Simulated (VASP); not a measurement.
# Mo in VASP: single point with PBE+D3(BJ)

Aim: the single point of Mo with PBE+D3(BJ).

Everything below comes from runs of VASP 6.6.1. Logs are shortened: lines on timing, memory, paths and dates and some standing lists are left out, and cuts for length are marked.

## (1) The cell of the first run

The cell holds a slab with vacuum, 4 atoms: a = 2.736 Å, b = 2.736 Å, c = 28.392 Å, α = 90.00°, β = 90.00°, γ = 109.47°.

## (2) Single point, PBE+D3(BJ)

File INCAR:

```
SYSTEM = Mo
ALGO = Normal ; DIPOL = 0.5 0.5 0.652
EDIFF = 1E-6 ; ENCUT = 400
GGA = PE ; GGA_COMPAT = .False.
IDIPOL = 3 ; ISIF = 2
ISMEAR = 1 ; IVDW = 12
LASPH = .True. ; LCHARG = .True.
LDIPOL = .True. ; LELF = .True.
LREAL = .False. ; LVACPOTAV = .True.
LVHAR = .True. ; LWAVE = .False.
NBANDS = 36 ; NELM = 120
NELMDL = -8 ; PREC = Accurate
SIGMA = 0.1
```

File KPOINTS:

```
k-points
0
Gamma
  14 14 1
  0 0 0
```

File POSCAR:

```
Mo
1.0
    2.7362200199      0.0000000004      0.0000000000
   -0.9120733730      2.5797329628      0.0000000000
    0.0000000000      0.0000000000     28.3920379329
Mo
4
Direct
    0.5000000000      0.5000000000      0.5365091565
    0.0000000000      0.0000000000      0.6135593961
    0.5000000000      0.5000000000      0.6912763233
    0.0000000000      0.0000000000      0.7656813996
```

Potentials or basis: VASP PAW PBE potentials, release 64 (Mo_sv).

Command:

```bash
> cat potpaw_PBE.64/Mo_sv/POTCAR > POTCAR
> mpirun -np 1 vasp_std > vasp.out
```

OUTCAR:

```text
SYSTEM = Mo
   EDIFF = 1E-6
   ENCUT = 400
   GGA = PE
   ISIF = 2
   ISMEAR = 1
   IVDW = 12
   LASPH = .True.
   LREAL = .False.
   NELM = 120
   NELMDL = -8
   PREC = Accurate
 IVDW          = 12

 ion  position               nearest neighbor table
   1  0.500  0.500  0.537-   2 2.70   2 2.70   2 3.13   2 3.13
   2  0.000  0.000  0.614-   1 2.70   1 2.70   3 2.71   3 2.71   1 3.13   1 3.13   3 3.14   3 3.14

   3  0.500  0.500  0.691-   4 2.64   4 2.64   2 2.71   2 2.71   4 3.07   4 3.07   2 3.14   2 3.14

   4  0.000  0.000  0.766-   3 2.64   3 2.64   3 3.07   3 3.07

  LATTYP: Found a base centered orthorhombic cell.
 ALAT       =     3.1595147018
 B/A-ratio  =     1.4142135814
 C/A-ratio  =     8.9862021901

  Lattice vectors:

 A1 = (   2.7362200199,   0.0000000004,   0.0000000000)
 A2 = (  -0.9120733730,   2.5797329628,   0.0000000000)
 A3 = (   0.0000000000,   0.0000000000,  28.3920379329)

Analysis of symmetry for initial positions (statically):
=====================================================================
 Subroutine PRICEL returns:
 Original cell was already a primitive cell.

 Routine SETGRP: Setting up the symmetry group for a
 base centered orthorhombic supercell.

 Subroutine GETGRP returns: Found  4 space group operations
 (whereof  4 operations were pure point group operations)
 out of a pool of  8 trial point group operations.

The static configuration has the point symmetry C_2v.

Analysis of symmetry for dynamics (positions and initial velocities):
=====================================================================
 Subroutine PRICEL returns:
 Original cell was already a primitive cell.

 Routine SETGRP: Setting up the symmetry group for a
 base centered orthorhombic supercell.

 Subroutine GETGRP returns: Found  4 space group operations
 (whereof  4 operations were pure point group operations)
 out of a pool of  8 trial point group operations.

The dynamic configuration has the point symmetry C_2v.

 Subroutine INISYM returns: Found  4 space group operations
 (whereof  4 operations are pure point group operations),
 and found     1 'primitive' translations

----------------------------------------------------------------------------------------

                                     Primitive cell

  volume of cell :     200.4114

  direct lattice vectors                    reciprocal lattice vectors
     2.736220020  0.000000000  0.000000000     0.365467686  0.129212345  0.000000000
    -0.912073373  2.579732963  0.000000000    -0.000000000  0.387637021  0.000000000
     0.000000000  0.000000000 28.392037933     0.000000000  0.000000000  0.035221142

  length of vectors
     2.736220020  2.736220020 28.392037933     0.387637021  0.387637021  0.035221142

  position of ions in fractional coordinates (direct lattice)
     0.500000000  0.500000000  0.536509157
     0.000000000  0.000000000  0.613559396
     0.500000000  0.500000000  0.691276323
     0.000000000  0.000000000  0.765681400

  ion indices of the primitive-cell ions
   primitive index   ion index
                 1           1
                 2           2
                 3           3
                 4           4

----------------------------------------------------------------------------------------

 KPOINTS: k-points

Automatic generation of k-mesh.
 Grid dimensions read from file:
 generate k-points for:   14   14    1

 Generating k-lattice:

  Cartesian coordinates                     Fractional coordinates (reciprocal lattice)
     0.026104835  0.009229453  0.000000000     0.071428571  0.000000000  0.000000000
    -0.000000000  0.027688359  0.000000000     0.000000000  0.071428571  0.000000000
     0.000000000  0.000000000  0.035221142     0.000000000  0.000000000  1.000000000

  Length of vectors
     0.027688359  0.027688359  0.035221142

  Shift w.r.t. Gamma in fractional coordinates (k-lattice)
     0.000000000  0.000000000  0.000000000

 Subroutine IBZKPT returns following result:
 ===========================================

 Found     57 irreducible k-points:

 Following reciprocal coordinates:
            Coordinates               Weight
  0.000000  0.000000  0.000000      1.000000
  0.071429  0.000000  0.000000      4.000000
  0.142857  0.000000  0.000000      4.000000
  0.214286  0.000000  0.000000      4.000000
  0.285714  0.000000  0.000000      4.000000
  0.357143 -0.000000  0.000000      4.000000
[... 16 lines left out ...]
  0.214286  0.142857  0.000000      4.000000
  0.285714  0.142857  0.000000      4.000000
 [... further k-points ...]
   k-points           NKPTS =     57   k-points in BZ     NKDIM =     57   number of bands    NBANDS=     36
   number of dos      NEDOS =    301   number of ions     NIONS =      4
   total plane-waves  NPLWV =  62208
   dimension x,y,z NGX =    18 NGY =   18 NGZ =  192
   dimension x,y,z NGXF=    36 NGYF=   36 NGZF=  384
   ions per type =               4
   NGX,Y,Z   is equivalent  to a cutoff of  10.94, 10.94, 11.24 a.u.
   NGXF,Y,Z  is equivalent  to a cutoff of  21.87, 21.87, 22.48 a.u.
 SYSTEM =  Mo
   PREC   = accura    normal or accurate (medium, high low for compatibility)
   ISTART =      0    job   : 0-new  1-cont  2-samecut
   ICHARG =      2    charge: 1-file 2-atom 10-const
   ISPIN  =      1    spin polarized calculation?
   LNONCOLLINEAR =      F non collinear calculations
   LSORBIT =      F    spin-orbit coupling
   LASPH  =      T    aspherical Exc in radial PAW
   ENCUT  =  400.0 eV  29.40 Ry    5.42 a.u.   4.46  4.46 46.30*2*pi/ulx,y,z
   NELM   =    120;   NELMIN=  2; NELMDL= -8     # of ELM steps
   EDIFF  = 0.1E-05   stopping-criterion for ELM
   LREAL  =      F    real-space projection
   EDIFFG = 0.1E-04   stopping-criterion for IOM
   NSW    =      0    number of steps for IOM
   IBRION =     -1    ionic relax: 0-MD 1-quasi-New 2-CG
   NFREE  =      0    steps in history (QN), initial steepest desc. (CG)
   ISIF   =      2    stress and relaxation
   ISYM   =      2    0-nonsym 1-usesym 2-fastsym
   POTIM  = 0.5000    time-step for ionic-motion
   TEBEG  =    0.0;   TEEND  =   0.0 temperature during run
   PSTRESS=    0.0 pullay stress
   NELECT =      56.0000    total number of electrons
   NUPDOWN=      -1.0000    fix difference up-down
   EMIN   =  10.00;   EMAX   =-10.00  energy-range for DOS
   EFERMI =   0.00;   METHOD = LEGACY
   ISMEAR =     1;   SIGMA  =   0.10  broadening in eV -4-tet -1-fermi 0-gaus
   EFERMI_NEDOS =   21; number of points for ismear=-14 and -15
   IALGO  =     38    algorithm
   IMIX   =      4    mixing-type and parameters
     AMIX     =   0.40;   BMIX     =  1.00
     AMIX_MAG =   1.60;   BMIX_MAG =  1.00
  volume/ion in A,a.u.               =      50.10       338.11
  Fermi-wavevector in a.u.,A,eV,Ry     =   1.070278  2.022533 15.585415  1.145496
  Thomas-Fermi vector in A             =   2.205983
   LORBIT       =      0    0 simple, 1 ext, 2 COOP (PROOUT), +10 PAW based schemes
   GGA     = PE    functional components
   LHFCALC =     F    Hartree Fock is set to
   AEXX    =    0.0000 exact exchange contribution
   IVDW    =    12    specifies the selected vdW correction
   LEPSILON=     F    determine dielectric tensor
   LRPA    =     F    only Hartree local field effects (RPA)
 non-spin polarized calculation
 Methfessel and Paxton  Order N= 1 SIGMA  =   0.10
  energy-cutoff  :      400.00
  volume of cell :      200.41
 maximum number of plane-waves:      3727
 NGX is ok and might be reduce to    18

 dipolmoment           0.000000      0.000000      0.001729 electrons x Angstroem

 number of electron      56.0000015 magnetization

 dipolmoment           0.000000      0.000000     -0.003031 electrons x Angstroem

 Free energy of the ion-electron system (eV)
  ---------------------------------------------------
  ext. energy  EPLUGINS =         0.00000000
  ---------------------------------------------------
  free energy    TOTEN  =       -41.23299841 eV

  energy without entropy =      -41.23404365  energy(sigma->0) =      -41.23334682

 E-fermi :   0.8191     XC(G=0):  -4.9341

 val. band max:        0.8063220125   @ k =  -0.4286   0.3571   0.0000
 cond. band min:       0.8253556804   @ k =   0.3571   0.1429   0.0000
 fundamental gap:      0.0190336679
 Fermi energy:         0.8190759457

 k-point     1 :       0.0000    0.0000    0.0000
  band No.  band energies     occupation
      1     -60.5250      2.00000
      2     -60.3988      2.00000
      3     -60.1894      2.00000
      4     -60.1484      2.00000
      5     -35.1127      2.00000
      6     -34.7056      2.00000
[... 28 lines left out ...]
     35       2.4983     -0.00000
     36       2.5639     -0.00000

 k-point     2 :       0.0714    0.0000    0.0000
  band No.  band energies     occupation
      1     -60.5161      2.00000
      2     -60.3924      2.00000
      3     -60.1842      2.00000
      4     -60.1438      2.00000
      5     -35.0954      2.00000
      6     -34.7106      2.00000
[... 28 lines left out ...]
     35       2.4682     -0.00000
     36       2.5367     -0.00000

 k-point     3 :       0.1429    0.0000    0.0000
  band No.  band energies     occupation
      1     -60.4907      2.00000
      2     -60.3748      2.00000
      3     -60.1695      2.00000
      4     -60.1311      2.00000
      5     -35.0470      2.00000
      6     -34.7347      2.00000
[... 28 lines left out ...]
     35       2.4704     -0.00000
     36       2.5515     -0.00000

 k-point     4 :       0.2143    0.0000    0.0000
  band No.  band energies     occupation
      1     -60.4529      2.00000
      2     -60.3499      2.00000
      3     -60.1485      2.00000
      4     -60.1127      2.00000
      5     -34.9798      2.00000
      6     -34.8006      2.00000
[... 28 lines left out ...]
     35       2.5240     -0.00000
     36       2.7725     -0.00000

 k-point     5 :       0.2857    0.0000    0.0000
  band No.  band energies     occupation
      1     -60.4084      2.00000
      2     -60.3238      2.00000
      3     -60.1254      2.00000
      4     -60.0924      2.00000
      5     -34.9379      2.00000
      6     -34.9148      2.00000
[... 655 lines left out ...]
 k-point    22 :       0.1429    0.1429    0.0000
  band No.  band energies     occupation
      1     -60.4397      2.00000
      2     -60.3483      2.00000
      3     -60.1489      2.00000
      4     -60.1152      2.00000
      5     -34.9420      2.00000
      6     -34.8170      2.00000
[... 28 lines left out ...]
     35       2.7521     -0.00000
     36       2.9713      0.00000

 k-point    23 :       0.2143    0.1429    0.0000
  band No.  band energies     occupation
      1     -60.3979      2.00000
      2     -60.3265      2.00000
      3     -60.1282      2.00000
      4     -60.0969      2.00000
      5     -34.8946      2.00000
      6     -34.8714      2.00000
[... 28 lines left out ...]
     35       2.8873      0.00000
     36       3.0968      0.00000

 k-point    24 :       0.2857    0.1429    0.0000
  band No.  band energies     occupation
      1     -60.3534      2.00000
      2     -60.3065      2.00000
      3     -60.1056      2.00000
      4     -60.0762      2.00000
      5     -34.9578      2.00000
      6     -34.9239      2.00000
[... 28 lines left out ...]
     35       3.0418      0.00000
     36       3.1198      0.00000

 [... further k-points ...]

------------------------ aborting loop because EDIFF is reached ----------------------------------------

 Edisp (eV)   -2.10943

 E8    (eV) :    -1.0313

  FORCE on cell =-STRESS in cart. coord.  units (eV):
  Direction    XX          YY          ZZ          XY          YZ          ZX
  --------------------------------------------------------------------------------------
  -------------------------------------------------------------------------------------
  Total      -4.66652    -5.08571    -1.01916    -0.59283     0.00000     0.00000
  in kB     -37.30620   -40.65742    -8.14759    -4.73933     0.00000     0.00000
  external pressure =      -28.70 kB  Pullay stress =        0.00 kB

 VOLUME and BASIS-vectors are now :
 -----------------------------------------------------------------------------
  energy-cutoff  :      400.00
  volume of cell :      200.41
      direct lattice vectors                 reciprocal lattice vectors
     2.736220020  0.000000000  0.000000000     0.365467686  0.129212345  0.000000000
    -0.912073373  2.579732963  0.000000000    -0.000000000  0.387637021  0.000000000
     0.000000000  0.000000000 28.392037933     0.000000000  0.000000000  0.035221142

 POSITION                                       TOTAL-FORCE (eV/Angst)
 -----------------------------------------------------------------------------------
      0.91207      1.28987     15.23259        -0.000000      0.000000      0.414099
      0.00000      0.00000     17.42020         0.000000      0.000000     -0.500241
      0.91207      1.28987     19.62674        -0.000000      0.000000      0.028959
      0.00000      0.00000     21.73926         0.000000      0.000000      0.057183
 -----------------------------------------------------------------------------------
    total drift:                                0.000000      0.000000     -0.000010

  FREE ENERGIE OF THE ION-ELECTRON SYSTEM (eV)
  ---------------------------------------------------
  free  energy   TOTEN  =       -43.3424254441 eV

  energy  without entropy=      -43.3434706874  energy(sigma->0) =      -43.34277386

 vacuum level on the upper side and lower side of the slab         5.421         5.499
```

Wall time 7.6 min (1 thread of Intel Xeon 8481C, shared host); peak memory 0.37 GiB.

Results:

| Property | Result |
| --- | --- |
| Free energy | -43.3424 eV |
| Largest force | 0.500 eV/Å |
| Band gap on the k mesh | zero (bands 28 and 29 overlap by 1.83 eV) |
| Dispersion energy per atom | -0.527 eV |

Forces on the atoms (eV/Å):
```
Mo   0.000  0.000  0.414
Mo   0.000  0.000 -0.500
Mo   0.000  0.000  0.029
Mo   0.000  0.000  0.057
```

Levels at points of the mesh, in eV from the Fermi level:
```
           k point  band 25  band 26  band 27  band 28  band 29  band 30  band 31  band 32
(0.00, 0.00, 0.00)    -1.40    -1.32    -1.20    -1.20     0.19     0.24     1.12     1.14
(0.50, 0.00, 0.00)    -0.94    -0.92     0.97     1.00     1.45     1.47     1.60     1.64
(0.50, 0.50, 0.00)    -1.60     0.56     0.60     0.82     1.05     1.54     2.63     2.99
```
